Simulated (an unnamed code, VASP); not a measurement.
## AlP in VASP and in the unnamed code

INCAR

```
PREC = Accurate
ENCUT = 500
EDIFF = 1E-7
ISMEAR = 0
SIGMA = 0.02
LREAL = F
LASPH = T
NELM = 120
ALGO = Normal
ISIF = 3
LWAVE = F
LCHARG = F
IBRION = 2
NSW = 100
EDIFFG = -0.002
GGA_COMPAT = F
NELMIN = 4
```

File KPOINTS:

```
Automatic mesh
0
Gamma
  8 8 8
```

Contents of POSCAR:

```
AlP
1.0
    0.0000000000      2.7350000000      2.7350000000
    2.7350000000      0.0000000000      2.7350000000
    2.7350000000      2.7350000000      0.0000000000
Al P
1 1
Direct
    0.0000000000      0.0000000000      0.0000000000
    0.2500000000      0.2500000000      0.2500000000
```

Input for the unnamed code:

```yaml
crystal:
  lattice:
    - [0.0, 2.735, 2.735]
    - [2.735, 0.0, 2.735]
    - [2.735, 2.735, 0.0]
  atoms:
    - { symbol: Al, position: [0.0, 0.0, 0.0] }
    - { symbol: P, position: [0.25, 0.25, 0.25] }
basis:
  ecutwfc: 420
kpoints:
  mp_grid: { grid: [8, 8, 8] }
hamiltonian:
  xc: lda
  pseudopotentials: { kind: paw, paw: { folder: soft_1 } }
scf:
  occupations: { method: gaussian, width: 0.02 }
output:
  forces: true
  stress: true
  eigenvalues: true
relax:
  adjacent_minimum: "off"
  f_tol: 0.002
  max_steps: 80
  cell: { stress_tol: 0.02 }
```

Alike in both runs: task relaxation of cell and atoms; functional LDA; k mesh 8 × 8 × 8; occupations gaussian, width 0.02 eV; no spin polarisation.

```csv
,VASP,unnamed code
version,VASP 6.6.1,unnamed code
potentials or method,"VASP PAW LDA potentials, release 64 (Al, P), cutoff 500 eV","scalar-relativistic, plane waves, PAW"
valence electrons in the cell,8,8
```

```csv
,VASP,unnamed code,unnamed code less VASP
"gap on the k mesh at the Fermi level, each at its own relaxed structure (eV)",1.42,1.42,+0.003
relaxed volume (Å³/atom),20.07,20.05,-0.014
relaxed cell length with the largest relative difference (Å),3.843,3.842,-0.0009
```

LDA's correlation is that of Perdew and Zunger in VASP and of Perdew and Wang (1992) in the unnamed code.

Time and hardware:

|  | VASP | unnamed code |
| --- | --- | --- |
| wall time | not given | 2.1 s |
| run on | 1 core | 4 threads |
| processor | AMD EPYC 7R43 (Zen 3) | Intel Xeon Platinum 8259CL (Skylake/Cascade Lake) |
| launch command | `mpirun -np 1 vasp_std > vasp.out` | `dft run input.yaml --threads 4 --pin off --max-ram 10240MiB --backend cpu --events-out ev --progress --plain --runs-dir out` |

Each time is that of a single run on a shared host, so it is rough. The unnamed code's time covers its whole relaxation, of 4 steps. The unnamed code was a development build.
